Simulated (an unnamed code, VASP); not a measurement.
**AlN in VASP and in the unnamed code**

```xyz
4
Lattice="3.1447 0.0000 0.0000 -1.5724 2.6868 0.0000 0.0000 0.0000 4.9728" Properties=species:S:1:pos:R:3 pbc="T T T"
Al    0.0000    1.7892   -0.0029
Al    1.5724    0.8976    2.4835
N     0.0000    1.7846    1.9025
N     1.5724    0.9022    4.3889
```

Change from the starting cell: strained cell.

Alike in both runs: task relaxation of the atoms; functional PBEsol; k mesh 8 × 8 × 4; occupations gaussian, width 0.02 eV; no spin polarisation.

|  | VASP | unnamed code |
| --- | --- | --- |
| version | VASP 6.6.1 | unnamed code |
| potentials or method | VASP PAW PBE potentials, release 64 (Al, N) | scalar-relativistic, plane waves, PAW |
| plane-wave cutoff (eV) | 520 | 420 |
| valence electrons in the cell | 16 | 16 |

|  | VASP | unnamed code | unnamed code less VASP |
| --- | --- | --- | --- |
| gap on the k mesh at the Fermi level, each at its own relaxed structure (eV) | 4.05 | 4.03 | -0.015 |

VASP's potentials were made for PBE, not for PBEsol, and the unnamed code warns of the same on its side. The unnamed code's warnings: stress scf threshold loose.

Cost of the runs:

- unnamed code: 1.4 s of wall time on 8 threads of an AMD EPYC 7R43 (Zen 3), started by `dft run input.yaml --threads 8 --pin off --max-ram 22528MiB --backend cpu --events-out ev --progress --plain --runs-dir out`.

Each time is that of a single run on a shared host, so it is rough. The unnamed code's time covers its whole relaxation, of 3 steps. The unnamed code was a development build.
